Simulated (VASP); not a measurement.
Write the native input for VASP 6.6.1 that does the following.

```yaml
Task: single point
Functional: LDA
Potentials_or_basis: VASP PAW LDA potentials, release 64 (Si)
Cutoff: 500 eV
k_mesh: 10 × 10 × 10
Occupations: gaussian, width 0.02 eV
Spin: no spin polarisation
Dipole_correction: no
Further_INCAR_settings: ALGO = Normal; EDIFF = 1e-06; NBANDS = 11
```

The structure of Si lies in POSCAR:

```
Si
1.0
    0.0000000000      2.7009737922      2.7009737922
    2.7009737922      0.0000000000      2.7009737922
    2.7009737922      2.7009737922      0.0000000000
Si
2
Direct
    0.0000000000      0.0000000000      0.0000000000
    0.2500000000      0.2500000000      0.2500000000
```

These files were run (other wordings do the same):

INCAR

```
PREC = Accurate
ENCUT = 500
EDIFF = 1E-6
ISMEAR = 0
SIGMA = 0.02
LREAL = F
LASPH = T
NELM = 120
ALGO = Normal
ISIF = 2
LWAVE = F
LCHARG = T
LELF = T
LVHAR = T
NBANDS = 11
GGA_COMPAT = F
```

KPOINTS

```
regular mesh
0
Gamma
  10 10 10
```

Potentials or basis: VASP PAW LDA potentials, release 64 (Si).

The run is started by

```bash
$ cat potpaw_LDA.64/Si/POTCAR > POTCAR
$ mpirun -np 1 vasp_std > vasp.out
```

Results of the run:

- Pressure: 0.0 GPa
- Band gap on the k mesh: 0.45 eV (least direct gap 2.53 eV)

Run time: 12 s on 1 thread of Intel Xeon 8481C (shared host), peak memory 0.14 GiB.
